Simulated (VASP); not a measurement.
# FeO (Fm-3m) in VASP: a series of runs

Runs on FeO. Level: LDA. Tasks: single point.

All numbers are computed with VASP 6.6.1; they aren't measurements. Logs are shortened: lines on timing, memory, paths and dates and some standing lists are left out, and cuts for length are marked.

### Step 1. The cell of the first run

The structure is cubic, space group Fm-3m (No. 225). Conventional cell: a = 4.311 Å, b = 4.311 Å, c = 4.311 Å, α = 90.00°, β = 90.00°, γ = 90.00°. Fe (site symmetry m-3m) has 6 O at 2.16 Å within 2.9 Å. Within 2.9 Å of O (site symmetry m-3m) lie 6 Fe at 2.16 Å.

### Step 2. Single point, LDA, collinear spin, ferromagnetic start

File INCAR:

```
SYSTEM = FeO
ALGO = Normal
EDIFF = 1E-6
ENCUT = 600
GGA_COMPAT = .False.
ISIF = 2
ISMEAR = -1
ISPIN = 2
LASPH = .True.
LCHARG = .False.
LMAXMIX = 4
LORBIT = 11
LREAL = .False.
LWAVE = .False.
MAGMOM = 2.4 0
NBANDS = 18
NELM = 200
PREC = Accurate
SIGMA = 0.15
```

File KPOINTS:

```
k-points
0
Gamma
  11 11 11
  0 0 0
```

File POSCAR:

```
FeO
1.0
    0.0000000000      2.1554000000      2.1554000000
    2.1554000000      0.0000000000      2.1554000000
    2.1554000000      2.1554000000      0.0000000000
Fe O
1 1
Direct
    0.0000000000      0.0000000000      0.0000000000
    0.5000000000      0.5000000000      0.5000000000
```

Potentials or basis: VASP PAW LDA potentials, release 64 (Fe, O).

Launch:

```
$ cat potpaw_LDA.64/Fe/POTCAR potpaw_LDA.64/O/POTCAR > POTCAR
$ mpirun -np 1 vasp_std > vasp.out
```

OUTCAR:

```text
SYSTEM = FeO
   EDIFF = 1E-6
   ENCUT = 600
   ISIF = 2
   ISMEAR = -1
   ISPIN = 2
   LASPH = .True.
   LORBIT = 11
   LREAL = .False.
   NELM = 200
   PREC = Accurate

 ion  position               nearest neighbor table
   1  0.000  0.000  0.000-   2 2.16   2 2.16   2 2.16   2 2.16   2 2.16   2 2.16
   2  0.500  0.500  0.500-   1 2.16   1 2.16   1 2.16   1 2.16   1 2.16   1 2.16

  LATTYP: Found a face centered cubic cell.
 ALAT       =     4.3108000000

  Lattice vectors:

 A1 = (   0.0000000000,   2.1554000000,   2.1554000000)
 A2 = (   2.1554000000,   0.0000000000,   2.1554000000)
 A3 = (   2.1554000000,   2.1554000000,   0.0000000000)

Analysis of symmetry for initial positions (statically):
=====================================================================
 Subroutine PRICEL returns:
 Original cell was already a primitive cell.

 Routine SETGRP: Setting up the symmetry group for a
 face centered cubic supercell.

 Subroutine GETGRP returns: Found 48 space group operations
 (whereof 48 operations were pure point group operations)
 out of a pool of 48 trial point group operations.

The static configuration has the point symmetry O_h .

Analysis of symmetry for dynamics (positions and initial velocities):
=====================================================================
 Subroutine PRICEL returns:
 Original cell was already a primitive cell.

 Routine SETGRP: Setting up the symmetry group for a
 face centered cubic supercell.

 Subroutine GETGRP returns: Found 48 space group operations
 (whereof 48 operations were pure point group operations)
 out of a pool of 48 trial point group operations.

The dynamic configuration has the point symmetry O_h .

Analysis of structural, dynamic, and magnetic symmetry:
=====================================================================
 Subroutine PRICEL returns:
 Original cell was already a primitive cell.

 Routine SETGRP: Setting up the symmetry group for a
 face centered cubic supercell.

 Subroutine GETGRP returns: Found 48 space group operations
 (whereof 48 operations were pure point group operations)
 out of a pool of 48 trial point group operations.

The overall configuration has the point symmetry O_h .

 Subroutine INISYM returns: Found 48 space group operations
 (whereof 48 operations are pure point group operations),
 and found     1 'primitive' translations

----------------------------------------------------------------------------------------

                                     Primitive cell

  volume of cell :      20.0269

  direct lattice vectors                    reciprocal lattice vectors
     0.000000000  2.155400000  2.155400000    -0.231975503  0.231975503  0.231975503
     2.155400000  0.000000000  2.155400000     0.231975503 -0.231975503  0.231975503
     2.155400000  2.155400000  0.000000000     0.231975503  0.231975503 -0.231975503

  length of vectors
     3.048195912  3.048195912  3.048195912     0.401793358  0.401793358  0.401793358

  position of ions in fractional coordinates (direct lattice)
     0.000000000  0.000000000  0.000000000
     0.500000000  0.500000000  0.500000000

  ion indices of the primitive-cell ions
   primitive index   ion index
                 1           1
                 2           2

----------------------------------------------------------------------------------------

 KPOINTS: k-points

Automatic generation of k-mesh.
 Grid dimensions read from file:
 generate k-points for:   11   11   11

 Generating k-lattice:

  Cartesian coordinates                     Fractional coordinates (reciprocal lattice)
    -0.021088682  0.021088682  0.021088682     0.090909091  0.000000000  0.000000000
     0.021088682 -0.021088682  0.021088682     0.000000000  0.090909091  0.000000000
     0.021088682  0.021088682 -0.021088682     0.000000000  0.000000000  0.090909091

  Length of vectors
     0.036526669  0.036526669  0.036526669

  Shift w.r.t. Gamma in fractional coordinates (k-lattice)
     0.000000000  0.000000000  0.000000000

 Subroutine IBZKPT returns following result:
 ===========================================

 Found     56 irreducible k-points:

 Following reciprocal coordinates:
            Coordinates               Weight
  0.000000  0.000000  0.000000      1.000000
  0.090909  0.000000  0.000000      8.000000
  0.181818  0.000000  0.000000      8.000000
  0.272727  0.000000  0.000000      8.000000
  0.363636  0.000000  0.000000      8.000000
  0.454545  0.000000  0.000000      8.000000
[... 16 lines left out ...]
 -0.272727  0.181818  0.000000     24.000000
 -0.181818  0.181818  0.000000     12.000000
 [... further k-points ...]
   k-points           NKPTS =     56   k-points in BZ     NKDIM =     56   number of bands    NBANDS=     18
   number of dos      NEDOS =    301   number of ions     NIONS =      2
   total plane-waves  NPLWV =  13824
   dimension x,y,z NGX =    24 NGY =   24 NGZ =   24
   dimension x,y,z NGXF=    48 NGYF=   48 NGZF=   48
   ions per type =               1   1
   NGX,Y,Z   is equivalent  to a cutoff of  13.09, 13.09, 13.09 a.u.
   NGXF,Y,Z  is equivalent  to a cutoff of  26.18, 26.18, 26.18 a.u.
 SYSTEM =  FeO
   PREC   = accura    normal or accurate (medium, high low for compatibility)
   ISTART =      0    job   : 0-new  1-cont  2-samecut
   ICHARG =      2    charge: 1-file 2-atom 10-const
   ISPIN  =      2    spin polarized calculation?
   LNONCOLLINEAR =      F non collinear calculations
   LSORBIT =      F    spin-orbit coupling
   LASPH  =      T    aspherical Exc in radial PAW
   ENCUT  =  600.0 eV  44.10 Ry    6.64 a.u.   6.09  6.09  6.09*2*pi/ulx,y,z
   NELM   =    200;   NELMIN=  2; NELMDL= -5     # of ELM steps
   EDIFF  = 0.1E-05   stopping-criterion for ELM
   LREAL  =      F    real-space projection
   EDIFFG = 0.1E-04   stopping-criterion for IOM
   NSW    =      0    number of steps for IOM
   IBRION =     -1    ionic relax: 0-MD 1-quasi-New 2-CG
   NFREE  =      0    steps in history (QN), initial steepest desc. (CG)
   ISIF   =      2    stress and relaxation
   ISYM   =      2    0-nonsym 1-usesym 2-fastsym
   POTIM  = 0.5000    time-step for ionic-motion
   TEBEG  =    0.0;   TEEND  =   0.0 temperature during run
   PSTRESS=    0.0 pullay stress
   NELECT =      14.0000    total number of electrons
   NUPDOWN=      -1.0000    fix difference up-down
   EMIN   =  10.00;   EMAX   =-10.00  energy-range for DOS
   EFERMI =   0.00;   METHOD = LEGACY
   ISMEAR =    -1;   SIGMA  =   0.15  broadening in eV -4-tet -1-fermi 0-gaus
   EFERMI_NEDOS =   21; number of points for ismear=-14 and -15
   IALGO  =     38    algorithm
   IMIX   =      4    mixing-type and parameters
     AMIX     =   0.40;   BMIX     =  1.00
     AMIX_MAG =   1.60;   BMIX_MAG =  1.00
  volume/ion in A,a.u.               =      10.01        67.57
  Fermi-wavevector in a.u.,A,eV,Ry     =   1.452935  2.745650 28.722187  2.111021
  Thomas-Fermi vector in A             =   2.570260
   LORBIT       =     11    0 simple, 1 ext, 2 COOP (PROOUT), +10 PAW based schemes
   GGA     = CA    functional components
   LHFCALC =     F    Hartree Fock is set to
   AEXX    =    0.0000 exact exchange contribution
   IVDW    =     0    specifies the selected vdW correction
   LEPSILON=     F    determine dielectric tensor
   LRPA    =     F    only Hartree local field effects (RPA)
 spin polarized calculation
  energy-cutoff  :      600.00
  volume of cell :       20.03
 maximum number of plane-waves:       678
   NGX = 13   NGY = 13   NGZ = 13

 number of electron      13.9999998 magnetization       3.8969278

 Free energy of the ion-electron system (eV)
  ---------------------------------------------------
  ext. energy  EPLUGINS =         0.00000000
  ---------------------------------------------------
  free energy    TOTEN  =       -16.46683168 eV

  energy without entropy =      -16.33032632  energy(sigma->0) =      -16.39857900

 E-fermi :   5.7981     XC(G=0): -12.6235

 val. band max:        5.7932590667   @ k =   0.0000   0.0000   0.0000
 cond. band min:       5.8118584231   @ k =  -0.2727   0.1818   0.0000
 fundamental gap:      0.0185993564
 Fermi energy:         5.7981457899

 spin component 1

 k-point     1 :       0.0000    0.0000    0.0000
  band No.  band energies     occupation
      1     -14.5701      1.00000
      2       2.0595      1.00000
      3       2.0595      1.00000
      4       2.0595      1.00000
      5       2.2740      1.00000
      6       2.2740      1.00000
[... 10 lines left out ...]
     17      26.4253      0.00000
     18      29.5326      0.00000

 k-point     2 :       0.0909    0.0000    0.0000
  band No.  band energies     occupation
      1     -14.4854      1.00000
      2       1.2199      1.00000
      3       1.3913      1.00000
      4       1.3913      1.00000
      5       2.3626      1.00000
      6       2.3626      1.00000
[... 10 lines left out ...]
     17      27.4236      0.00000
     18      30.8248      0.00000

 k-point     3 :       0.1818    0.0000    0.0000
  band No.  band energies     occupation
      1     -14.2494      1.00000
      2      -0.0424      1.00000
      3       0.6420      1.00000
      4       0.6420      1.00000
      5       2.5308      1.00000
      6       2.5308      1.00000
[... 412 lines left out ...]
 k-point    23 :      -0.2727    0.1818    0.0000
  band No.  band energies     occupation
      1     -13.5655      1.00000
      2      -1.9240      1.00000
      3      -0.4503      1.00000
      4      -0.2410      1.00000
      5       2.8263      1.00000
      6       3.0404      1.00000
[... 10 lines left out ...]
     17      32.2537      0.00000
     18      33.9788      0.00000

 k-point    24 :      -0.1818    0.1818    0.0000
  band No.  band energies     occupation
      1     -13.8369      1.00000
      2      -1.3557      1.00000
      3      -0.1930      1.00000
      4       0.2453      1.00000
      5       2.6410      1.00000
      6       2.9661      1.00000
[... 10 lines left out ...]
     17      32.2766      0.00000
     18      34.0316      0.00000

 [... further k-points ...]

 spin component 2

 k-point     1 :       0.0000    0.0000    0.0000
  band No.  band energies     occupation
      1     -14.0301      1.00000
      2       2.6306      1.00000
      3       2.6306      1.00000
      4       2.6306      1.00000
      5       5.0827      0.99159
      6       5.0827      0.99159
[... 10 lines left out ...]
     17      27.6867      0.00000
     18      30.6536      0.00000

 k-point     2 :       0.0909    0.0000    0.0000
  band No.  band energies     occupation
      1     -13.9449      1.00000
      2       1.9920      1.00000
      3       2.3724      1.00000
      4       2.3724      1.00000
      5       5.1852      0.98348
      6       5.1852      0.98348
[... 10 lines left out ...]
     17      28.6049      0.00000
     18      31.9887      0.00000

 k-point     3 :       0.1818    0.0000    0.0000
  band No.  band energies     occupation
      1     -13.7075      1.00000
      2       0.7439      1.00000
      3       1.8351      1.00000
      4       1.8351      1.00000
      5       5.4056      0.93193
      6       5.4220      0.92467
[... 412 lines left out ...]
 k-point    23 :      -0.2727    0.1818    0.0000
  band No.  band energies     occupation
      1     -13.0149      1.00000
      2      -1.1231      1.00000
      3       0.7121      1.00000
      4       0.8497      1.00000
      5       5.8119      0.47716
      6       5.9583      0.25584
[... 10 lines left out ...]
     17      32.8987      0.00000
     18      34.8079      0.00000

 k-point    24 :      -0.1818    0.1818    0.0000
  band No.  band energies     occupation
      1     -13.2904      1.00000
      2      -0.5258      1.00000
      3       1.1167      1.00000
      4       1.2075      1.00000
      5       5.5671      0.82351
      6       5.7927      0.50909
[... 10 lines left out ...]
     17      33.0637      0.00000
     18      34.8369      0.00000

 [... further k-points ...]

------------------------ aborting loop because EDIFF is reached ----------------------------------------

  FORCE on cell =-STRESS in cart. coord.  units (eV):
  Direction    XX          YY          ZZ          XY          YZ          ZX
  --------------------------------------------------------------------------------------
  -------------------------------------------------------------------------------------
  Total       -2.0026883     -2.0026883     -2.0026883      0.0000000     -0.0000000      0.0000000
  in kB     -160.2176340   -160.2176340   -160.2176340      0.0000000     -0.0000000      0.0000000
  external PRESSURE =    -160.2176340 kB  Pullay stress =       0.0000000 kB

 VOLUME and BASIS-vectors are now :
 -----------------------------------------------------------------------------
  energy-cutoff  :      600.00
  volume of cell :       20.03
      direct lattice vectors                 reciprocal lattice vectors
     0.000000000  2.155400000  2.155400000    -0.231975503  0.231975503  0.231975503
     2.155400000  0.000000000  2.155400000     0.231975503 -0.231975503  0.231975503
     2.155400000  2.155400000  0.000000000     0.231975503  0.231975503 -0.231975503

 POSITION                                       TOTAL-FORCE (eV/Angst)
 -----------------------------------------------------------------------------------
      0.00000      0.00000      0.00000        -0.000000     -0.000000      0.000000
      2.15540      2.15540      2.15540         0.000000      0.000000      0.000000
 -----------------------------------------------------------------------------------
    total drift:                                0.000000     -0.000000      0.000000

  FREE ENERGIE OF THE ION-ELECTRON SYSTEM (eV)
  ---------------------------------------------------
  free  energy   TOTEN  =       -16.4668316759 eV

  energy  without entropy=      -16.3303263185  energy(sigma->0) =      -16.39857900

 total charge

# of ion       s       p       d       tot
------------------------------------------
    1        0.292   0.362   6.119   6.773
    2        1.542   3.405   0.000   4.947
--------------------------------------------------
tot          1.834   3.768   6.119  11.721

 magnetization (x)

# of ion       s       p       d       tot
------------------------------------------
    1        0.024   0.021   3.454   3.499
    2        0.030   0.263   0.000   0.293
--------------------------------------------------
tot          0.054   0.284   3.454   3.792
```

Wall time 41 s (1 thread of Intel Xeon 8481C, shared host); peak memory 0.16 GiB.

Results:

| Property | Result |
| --- | --- |
| Free energy | -16.4668 eV |
| Pressure | -16.0 GPa |
| Net moment | 3.90 μB per cell |
| Site moments | Fe +3.50; O +0.29 μB |
| Valence electrons inside the program's atomic spheres | Fe 6.77; O 4.95 |

Levels at points of the mesh, in eV from the Fermi level:
Spin up:
```
           k point  band 5  band 6  band 7  band 8  band 9  band 10  band 11  band 12  band 13  band 14
(0.00, 0.00, 0.00)   -3.52   -3.52   -3.52   -3.26   -3.26     0.26    15.42    17.04    17.04    17.04
```
Spin down:
```tsv
k point	band 3	band 4	band 5	band 6	band 7	band 8
(0.00, 0.00, 0.00)	-3.17	-3.17	-0.72	-0.72	-0.72	0.00
```

Caveat: the cell stands under tension; a cell with one magnetic atom can't hold antiferromagnetic order, which such compounds often take; semilocal functionals often make such compounds metallic where correlation or magnetic order opens a gap, which also shifts bond lengths. With open d or f shells a metallic result of LDA can be an artefact of self-interaction; +U or a hybrid may open a gap.

### Step 3. Single point, LDA, collinear spin, ferromagnetic start

This run uses another cell than the first one, of 9.41 Å³/atom.

File INCAR:

```
SYSTEM = FeO
  PREC = Accurate
  ENCUT = 600
  EDIFF = 1E-6
  ISMEAR = -1
  SIGMA = 0.15
  LREAL = .FALSE.
  LASPH = .TRUE.
  NELM = 200
  ALGO = Normal
  ISIF = 2
  LWAVE = .FALSE.
  LCHARG = .FALSE.
  ISPIN = 2
  MAGMOM = 2.4 0
  LORBIT = 11
  LMAXMIX = 4
  GGA = CA
  NBANDS = 18
  GGA_COMPAT = .FALSE.
```

File KPOINTS:

```
Automatic mesh
0
G
  11 11 11
  0 0 0
```

File POSCAR:

```
FeO
1.0
    0.0000000000      2.1113998987      2.1113998987
    2.1113998987      0.0000000000      2.1113998987
    2.1113998987      2.1113998987      0.0000000000
Fe O
1 1
Direct
    0.0000000000      0.0000000000      0.0000000000
    0.5000000000      0.5000000000      0.5000000000
```

Potentials or basis: VASP PAW LDA potentials, release 64 (Fe, O).

Launch:

```
$ cat potpaw_LDA.64/Fe/POTCAR potpaw_LDA.64/O/POTCAR > POTCAR
$ mpirun -np 1 vasp_std > vasp.out
```

It took 31 s on 1 thread of Intel Xeon 8481C, shared host; peak memory 0.16 GiB.

It converged, with:

- Free energy: -16.5510 eV
- Pressure: -7.0 GPa
- Net moment: 3.74 μB per cell
- Site moments: Fe +3.38; O +0.27 μB
- Valence electrons inside the program's atomic spheres: Fe 6.89; O 4.97

Levels at points of the mesh, in eV from the Fermi level:
Spin up:
| k point | band 7 | band 8 | band 9 | band 10 | band 11 | band 12 |
| --- | --- | --- | --- | --- | --- | --- |
| (0.00, 0.00, 0.00) | -3.55 | -3.23 | -3.23 | 0.62 | 15.63 | 17.58 |
Spin down:
| k point | band 1 | band 2 | band 3 | band 4 | band 5 | band 6 | band 7 | band 8 | band 9 | band 10 |
| --- | --- | --- | --- | --- | --- | --- | --- | --- | --- | --- |
| (0.00, 0.00, 0.00) | -20.42 | -3.47 | -3.47 | -3.47 | -0.86 | -0.86 | -0.86 | -0.10 | -0.10 | 1.34 |

Caveat: the cell stands under tension; a cell with one magnetic atom can't hold antiferromagnetic order, which such compounds often take; semilocal functionals often make such compounds metallic where correlation or magnetic order opens a gap, which also shifts bond lengths. With open d or f shells a metallic result of LDA can be an artefact of self-interaction; +U or a hybrid may open a gap.

### Step 4. Single point, LDA, collinear spin, ferromagnetic start

This run uses another cell than the first one, of 10.21 Å³/atom.

File INCAR:

```
SYSTEM = FeO
PREC = Accurate
ENCUT = 600
EDIFF = 1E-6
ISMEAR = -1
SIGMA = 0.15
LREAL = .FALSE.
LASPH = .TRUE.
NELM = 200
ALGO = Normal
ISIF = 2
LWAVE = .FALSE.
LCHARG = .TRUE.
ISPIN = 2
MAGMOM = 2.4 0
LORBIT = 11
LMAXMIX = 4
GGA = CA
LELF = .TRUE.
LVHAR = .TRUE.
NBANDS = 18
GGA_COMPAT = .FALSE.
```

KPOINTS is that of step 3.

File POSCAR:

```
FeO
1.0
    0.0000000000      2.1696745882      2.1696745882
    2.1696745882      0.0000000000      2.1696745882
    2.1696745882      2.1696745882      0.0000000000
Fe O
1 1
Direct
    0.0000000000      0.0000000000      0.0000000000
    0.5000000000      0.5000000000      0.5000000000
```

Launch:

```
$ cat potpaw_LDA.64/Fe/POTCAR potpaw_LDA.64/O/POTCAR > POTCAR
$ mpirun -np 1 vasp_std > vasp.out
```

Wall time 56 s (1 thread of Intel Xeon 8481C, shared host); peak memory 0.18 GiB.

Results (log left out):

```yaml
Free_energy: -16.4244 eV
Pressure: -18.6 GPa
Net_moment: 3.93 μB per cell
Site_moments: Fe +3.52; O +0.30 μB
Valence_electrons_inside_the_program's_atomic_spheres: Fe 6.74; O 4.94
```

Levels at points of the mesh, in eV from the Fermi level:
Spin up:
| k point | band 7 | band 8 | band 9 | band 10 | band 11 | band 12 |
| --- | --- | --- | --- | --- | --- | --- |
| (0.00, 0.00, 0.00) | -3.51 | -3.26 | -3.26 | 0.16 | 15.36 | 16.88 |
Spin down:
```csv
k point,band 3,band 4,band 5,band 6,band 7,band 8
"(0.00, 0.00, 0.00)",-3.09,-3.09,-0.68,-0.68,-0.68,0.01
```

Caveat: the cell stands under tension; a cell with one magnetic atom can't hold antiferromagnetic order, which such compounds often take; semilocal functionals often make such compounds metallic where correlation or magnetic order opens a gap, which also shifts bond lengths. With open d or f shells a metallic result of LDA can be an artefact of self-interaction; +U or a hybrid may open a gap.

### Step 5. Summary

```tsv
cell	gap on the mesh (eV)	pressure (GPa)	moment (μB)
a = 3.048 Å, angles 60.0°, 2 atoms	none	-16.0	3.90
a = 2.986 Å, angles 60.0°, 2 atoms	none	-7.0	3.74
a = 3.068 Å, angles 60.0°, 2 atoms	none	-18.6	3.93
```

Alike in all rows: task single point; level LDA; potentials or basis VASP PAW LDA potentials, release 64 (Fe, O); spin collinear, ferromagnetic start; k mesh 11 × 11 × 11; cutoff (eV) 600; smearing fermi-dirac 0.15 eV.

Caveats: the cell stands under tension; a cell with one magnetic atom can't hold antiferromagnetic order, which such compounds often take; semilocal functionals often make such compounds metallic where correlation or magnetic order opens a gap, which also shifts bond lengths.

Total energies depend on the potentials used, so only differences within one code and one set of settings carry meaning.

The gap in the log of VASP goes by the Fermi energy; the results here count the filled bands.